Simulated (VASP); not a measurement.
# Ba (Pm-3m) in VASP: a series of runs, part 2 of 2

VASP 6.6.1.

### Step 4. Single point, PBE (64.71 Å³/atom)

This run uses another cell than the first one, of 64.71 Å³/atom.

The input, INCAR:

```
SYSTEM = Ba
PREC = Accurate ; ENCUT = 520
EDIFF = 1E-6 ; ISMEAR = -1
SIGMA = 0.05 ; LREAL = .False.
LASPH = .True. ; NELM = 60
ALGO = Normal ; ISIF = 2
LWAVE = .False. ; LCHARG = .False.
GGA = PE ; NBANDS = 11
```

The input, KPOINTS:

```
regular mesh
0
Gamma
  13 13 13
  0 0 0
```

The input, POSCAR:

```
Ba
1.0
    4.0147631454      0.0000000000      0.0000000000
    0.0000000000      4.0147631454      0.0000000000
    0.0000000000      0.0000000000      4.0147631454
Ba
1
Direct
    0.0000000000      0.0000000000      0.0000000000
```

Potentials or basis: VASP PAW PBE potentials, release 64 (Ba_sv).

The run is started by

```bash
> cat potpaw_PBE.64/Ba_sv/POTCAR > POTCAR
> mpirun -np 1 vasp_std > vasp.out
```

OUTCAR:

```text
SYSTEM = Ba
   PREC = Accurate
   ENCUT = 520
   EDIFF = 1E-6
   ISMEAR = -1
   LREAL = .False.
   LASPH = .True.
   NELM = 60
   ISIF = 2
   GGA = PE

 ion  position               nearest neighbor table
   1  0.000  0.000  0.000-

  LATTYP: Found a simple cubic cell.
 ALAT       =     4.0147631454

  Lattice vectors:

 A1 = (   4.0147631454,   0.0000000000,   0.0000000000)
 A2 = (   0.0000000000,   4.0147631454,   0.0000000000)
 A3 = (   0.0000000000,   0.0000000000,   4.0147631454)

Analysis of symmetry for initial positions (statically):
=====================================================================
 Subroutine PRICEL returns:
 Original cell was already a primitive cell.

 Routine SETGRP: Setting up the symmetry group for a
 simple cubic supercell.

 Subroutine GETGRP returns: Found 48 space group operations
 (whereof 48 operations were pure point group operations)
 out of a pool of 48 trial point group operations.

The static configuration has the point symmetry O_h .

Analysis of symmetry for dynamics (positions and initial velocities):
=====================================================================
 Subroutine PRICEL returns:
 Original cell was already a primitive cell.

 Routine SETGRP: Setting up the symmetry group for a
 simple cubic supercell.

 Subroutine GETGRP returns: Found 48 space group operations
 (whereof 48 operations were pure point group operations)
 out of a pool of 48 trial point group operations.

The dynamic configuration has the point symmetry O_h .

 Subroutine INISYM returns: Found 48 space group operations
 (whereof 48 operations are pure point group operations),
 and found     1 'primitive' translations

----------------------------------------------------------------------------------------

                                     Primitive cell

  volume of cell :      64.7112

  direct lattice vectors                    reciprocal lattice vectors
     4.014763145  0.000000000  0.000000000     0.249080696  0.000000000  0.000000000
     0.000000000  4.014763145  0.000000000     0.000000000  0.249080696  0.000000000
     0.000000000  0.000000000  4.014763145     0.000000000  0.000000000  0.249080696

  length of vectors
     4.014763145  4.014763145  4.014763145     0.249080696  0.249080696  0.249080696

  position of ions in fractional coordinates (direct lattice)
     0.000000000  0.000000000  0.000000000

  ion indices of the primitive-cell ions
   primitive index   ion index
                 1           1

----------------------------------------------------------------------------------------

 KPOINTS: regular mesh

Automatic generation of k-mesh.
 Grid dimensions read from file:
 generate k-points for:   13   13   13

 Generating k-lattice:

  Cartesian coordinates                     Fractional coordinates (reciprocal lattice)
     0.019160054  0.000000000  0.000000000     0.076923077  0.000000000  0.000000000
     0.000000000  0.019160054  0.000000000     0.000000000  0.076923077  0.000000000
     0.000000000  0.000000000  0.019160054     0.000000000  0.000000000  0.076923077

  Length of vectors
     0.019160054  0.019160054  0.019160054

  Shift w.r.t. Gamma in fractional coordinates (k-lattice)
     0.000000000  0.000000000  0.000000000

 Subroutine IBZKPT returns following result:
 ===========================================

 Found     84 irreducible k-points:

 Following reciprocal coordinates:
            Coordinates               Weight
  0.000000  0.000000  0.000000      1.000000
  0.076923  0.000000  0.000000      6.000000
  0.153846  0.000000  0.000000      6.000000
  0.230769  0.000000  0.000000      6.000000
  0.307692  0.000000  0.000000      6.000000
  0.384615  0.000000  0.000000      6.000000
[... 16 lines left out ...]
  0.307692  0.307692  0.000000     12.000000
  0.384615  0.307692  0.000000     24.000000
 [... further k-points ...]
   k-points           NKPTS =     84   k-points in BZ     NKDIM =     84   number of bands    NBANDS=     11
   number of dos      NEDOS =    301   number of ions     NIONS =      1
   total plane-waves  NPLWV =  27000
   dimension x,y,z NGX =    30 NGY =   30 NGZ =   30
   dimension x,y,z NGXF=    60 NGYF=   60 NGZF=   60
   ions per type =               1
   NGX,Y,Z   is equivalent  to a cutoff of  12.42, 12.42, 12.42 a.u.
   NGXF,Y,Z  is equivalent  to a cutoff of  24.85, 24.85, 24.85 a.u.
 SYSTEM =  Ba
   PREC   = accura    normal or accurate (medium, high low for compatibility)
   ISTART =      0    job   : 0-new  1-cont  2-samecut
   ICHARG =      2    charge: 1-file 2-atom 10-const
   ISPIN  =      1    spin polarized calculation?
   LNONCOLLINEAR =      F non collinear calculations
   LSORBIT =      F    spin-orbit coupling
   LASPH  =      T    aspherical Exc in radial PAW
   ENCUT  =  520.0 eV  38.22 Ry    6.18 a.u.   7.46  7.46  7.46*2*pi/ulx,y,z
   NELM   =     60;   NELMIN=  2; NELMDL= -5     # of ELM steps
   EDIFF  = 0.1E-05   stopping-criterion for ELM
   LREAL  =      F    real-space projection
   EDIFFG = 0.1E-04   stopping-criterion for IOM
   NSW    =      0    number of steps for IOM
   IBRION =     -1    ionic relax: 0-MD 1-quasi-New 2-CG
   NFREE  =      0    steps in history (QN), initial steepest desc. (CG)
   ISIF   =      2    stress and relaxation
   ISYM   =      2    0-nonsym 1-usesym 2-fastsym
   POTIM  = 0.5000    time-step for ionic-motion
   TEBEG  =    0.0;   TEEND  =   0.0 temperature during run
   PSTRESS=    0.0 pullay stress
   NELECT =      10.0000    total number of electrons
   NUPDOWN=      -1.0000    fix difference up-down
   EMIN   =  10.00;   EMAX   =-10.00  energy-range for DOS
   EFERMI =   0.00;   METHOD = LEGACY
   ISMEAR =    -1;   SIGMA  =   0.05  broadening in eV -4-tet -1-fermi 0-gaus
   EFERMI_NEDOS =   21; number of points for ismear=-14 and -15
   IALGO  =     38    algorithm
   IMIX   =      4    mixing-type and parameters
     AMIX     =   0.40;   BMIX     =  1.00
     AMIX_MAG =   1.60;   BMIX_MAG =  1.00
  volume/ion in A,a.u.               =      64.71       436.69
  Fermi-wavevector in a.u.,A,eV,Ry     =   0.878513  1.660149 10.500776  0.771785
  Thomas-Fermi vector in A             =   1.998610
   LORBIT       =      0    0 simple, 1 ext, 2 COOP (PROOUT), +10 PAW based schemes
   GGA     = PE    functional components
   LHFCALC =     F    Hartree Fock is set to
   AEXX    =    0.0000 exact exchange contribution
   IVDW    =     0    specifies the selected vdW correction
   LEPSILON=     F    determine dielectric tensor
   LRPA    =     F    only Hartree local field effects (RPA)
 non-spin polarized calculation
  energy-cutoff  :      520.00
  volume of cell :       64.71
 maximum number of plane-waves:      1775
 NGX is ok and might be reduce to    30
   NGX = 15   NGY = 15   NGZ = 15

 number of electron      10.0000000 magnetization

 number of electron       9.9999999 magnetization

 Free energy of the ion-electron system (eV)
  ---------------------------------------------------
  ext. energy  EPLUGINS =         0.00000000
  ---------------------------------------------------
  free energy    TOTEN  =        -1.60021495 eV

  energy without entropy =       -1.59526972  energy(sigma->0) =       -1.59774233

 E-fermi :   1.4891     XC(G=0):  -7.3073

 val. band max:        1.4676869837   @ k =   0.4615   0.4615   0.4615
 cond. band min:       1.5309227164   @ k =   0.4615   0.4615   0.4615
 fundamental gap:      0.0632357327
 Fermi energy:         1.4890520649

 k-point     1 :       0.0000    0.0000    0.0000
  band No.  band energies     occupation
      1     -27.7328      2.00000
      2     -12.6082      2.00000
      3     -12.6082      2.00000
      4     -12.6082      2.00000
      5      -1.0774      2.00000
      6       1.5594      0.39366
      7       1.5594      0.39366
      8       6.1160      0.00000
      9       6.1160      0.00000
     10       6.1160      0.00000
     11       8.8081      0.00000

 k-point     2 :       0.0769    0.0000    0.0000
  band No.  band energies     occupation
      1     -27.7301      2.00000
      2     -12.6465      2.00000
      3     -12.6050      2.00000
      4     -12.6050      2.00000
      5      -0.9926      2.00000
      6       1.5858      0.25223
      7       1.6431      0.08778
      8       5.8958      0.00000
      9       5.8958      0.00000
     10       6.1289      0.00000
     11       8.4069      0.00000
[... 295 lines left out ...]
 k-point    24 :       0.3846    0.3077    0.0000
  band No.  band energies     occupation
      1     -27.6583      2.00000
      2     -13.0946      2.00000
      3     -12.9664      2.00000
      4     -12.5217      2.00000
      5       0.9506      1.99996
      6       1.7610      0.00865
      7       3.5583      0.00000
      8       4.1104      0.00000
      9       4.4725      0.00000
     10       4.8921      0.00000
     11       7.5261      0.00000

 [... further k-points ...]
[... 5 lines left out ...]
  --------------------------------------------------------------------------------------
  -------------------------------------------------------------------------------------
  Total       -0.0968075     -0.0968075     -0.0968075      0.0000000     -0.0000000      0.0000000
  in kB       -2.3968438     -2.3968438     -2.3968438      0.0000000     -0.0000000      0.0000000
  external PRESSURE =      -2.3968438 kB  Pullay stress =       0.0000000 kB

 VOLUME and BASIS-vectors are now :
 -----------------------------------------------------------------------------
  energy-cutoff  :      520.00
  volume of cell :       64.71
      direct lattice vectors                 reciprocal lattice vectors
     4.014763145  0.000000000  0.000000000     0.249080696  0.000000000  0.000000000
     0.000000000  4.014763145  0.000000000     0.000000000  0.249080696  0.000000000
     0.000000000  0.000000000  4.014763145     0.000000000  0.000000000  0.249080696

 POSITION                                       TOTAL-FORCE (eV/Angst)
 -----------------------------------------------------------------------------------
      0.00000      0.00000      0.00000         0.000000      0.000000      0.000000
 -----------------------------------------------------------------------------------
    total drift:                                0.000000      0.000000     -0.000000

  FREE ENERGIE OF THE ION-ELECTRON SYSTEM (eV)
  ---------------------------------------------------
  free  energy   TOTEN  =        -1.6002149460 eV

  energy  without entropy=       -1.5952697232  energy(sigma->0) =       -1.59774233
```

stdout:

```text
POSCAR found type information on POSCAR Ba
 POSCAR found :  1 types and       1 ions
 scaLAPACK will be used
 LDA part: xc-table for (Slater+PW92), standard interpolation
 POSCAR, INCAR and KPOINTS ok, starting setup
 FFT: planning ... GRIDC
 FFT: planning ... GRID_SOFT
 FFT: planning ... GRID
 WAVECAR not read
 entering main loop
```

Run time: 62 s. Hardware: 1 thread of Intel Xeon 8259CL, shared host; peak memory 0.21 GiB.

What came out:

* Free energy: -1.6002 eV
* Pressure: -0.2 GPa

Caveat: spin-orbit coupling is left out, which moves the levels of the heavy elements.

### Step 5. Summary

```csv
cell,pressure (GPa)
"a = 3.950 Å, 1 atom",0.1
"a = 3.983 Å, 1 atom",-0.1
"a = 4.015 Å, 1 atom",-0.2
```

Alike in all rows: task single point; level PBE; potentials or basis VASP PAW PBE potentials, release 64 (Ba_sv); no spin polarisation; k mesh 13 × 13 × 13; cutoff (eV) 520; smearing fermi-dirac 0.05 eV.

Caveats: spin-orbit coupling is left out, which moves the levels of the heavy elements.

Absolute energies hang on the potentials; compare differences alone.
